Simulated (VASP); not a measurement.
CsOs2:

```
Cs Os
1.0
     0.00000    3.36092    3.36092
     3.36092    0.00000    3.36092
     3.36092    3.36092    0.00000
Cs Os
1 2
Direct
  0.00000 0.00000 0.00000
  0.25000 0.25000 0.25000
  0.50000 0.50000 0.50000
```

The cell was generated, and may not be a known phase.

```yaml
Program: VASP 6.6.1
Task: relaxation of cell and atoms
Functional: PBE
Potentials_or_basis: VASP PAW PBE potentials, release 64 (Cs_sv, Os)
Cutoff: 600 eV
k_mesh: 4 × 4 × 4
Occupations: gaussian, width 0.1 eV
Spin: no spin polarisation
```

At the start: pressure -6.5 GPa; volume 25.31 Å³/atom.

Task: How do energy, volume and symmetry change on relaxing?

Result: Over 3 steps the energy falls by 45.0 meV/atom and the volume is 23.29 Å³/atom (-8.0 %); space group F-43m (No. 216, to 0.1 Å) before and after.

The path:
```tsv
step	energy change (eV)	largest force (eV/Å)	pressure (GPa)	volume (Å³)
1	0.0000	0.0000	-6.46	75.93
2	-0.0328	0.0000	7.75	65.26
3	-0.1351	0.0000	-0.07	69.86
```

Final structure:
```cif
data_structure
_symmetry_space_group_name_H-M 'P 1'
_symmetry_Int_Tables_number 1
_cell_length_a 4.6228
_cell_length_b 4.6228
_cell_length_c 4.6228
_cell_angle_alpha 60.000
_cell_angle_beta 60.000
_cell_angle_gamma 60.000
_cell_volume 69.86
loop_
_atom_site_label
_atom_site_type_symbol
_atom_site_fract_x
_atom_site_fract_y
_atom_site_fract_z
_atom_site_occupancy
Cs1 Cs 0.00000 0.00000 0.00000 1
Os1 Os 0.25000 0.25000 0.25000 1
Os2 Os 0.50000 0.50000 0.50000 1
```

Caveat: the k points lie up to 0.42 Å⁻¹ apart in the final cell, too coarse for converged energies and pressures of a metal.

Time and hardware: the PBE cell relaxation behind this (3 atoms in its input) needed 36 s (wall time) on one MPI rank of Intel Xeon 8481C. The command was `mpirun -np 1 vasp_std > vasp.out`. The host was shared, so the time is rough.
